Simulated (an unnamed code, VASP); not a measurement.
Ge2TeS: VASP beside the unnamed code

```
S Te Ge
1.0
     2.06830    1.19414    6.71634
    -2.06830    1.19414    6.71634
     0.00000   -2.38827    6.71634
S Te Ge
1 1 2
Direct
  0.00000 0.00000 0.00000
  0.50000 0.50000 0.50000
  0.25891 0.25891 0.25891
  0.74109 0.74109 0.74109
```

Alike in both runs: task single point; functional PBE; k mesh 6 × 6 × 6; no spin polarisation.

|  | VASP | unnamed code |
| --- | --- | --- |
| version | VASP 6.6.1 | unnamed code |
| potentials or method | VASP PAW PBE potentials, release 64 (S, Te, Ge_d) | plane waves, PAW |
| plane-wave cutoff (eV) | 520 | 420 |
| occupations | gaussian, width 0.01 eV | fixed |
| valence electrons in the cell | 40 | 50 |

|  | VASP | unnamed code | unnamed code less VASP |
| --- | --- | --- | --- |
| gap on the k mesh at the Fermi level (eV) | 0.42 | 0.42 | 0.000 |
| pressure (GPa) | -2.8 | -2.8 | -0.03 |
| rms of the force components (eV/Å) | 0.011 | 0.011 | +0.0002 |

Atom by atom the forces differ by 0.000 eV/Å (rms over components). VASP's potentials hold 40 valence electrons a cell and the unnamed code's 50, so a difference there can come from the potentials and not from the codes.

Spin-orbit coupling is off throughout.

Cost of the runs:

- unnamed code: 2.6 s of wall time on 2 threads of an Arm Neoverse V1, started by `dft run input.yaml --threads 2 --pin off --max-ram 2764MiB --backend cpu --events-out ev --progress --plain --runs-dir out`.

Each time is that of a single run on a host shared with other jobs, which can slow it. A time includes anything else that the run computed. The unnamed code was a development build.
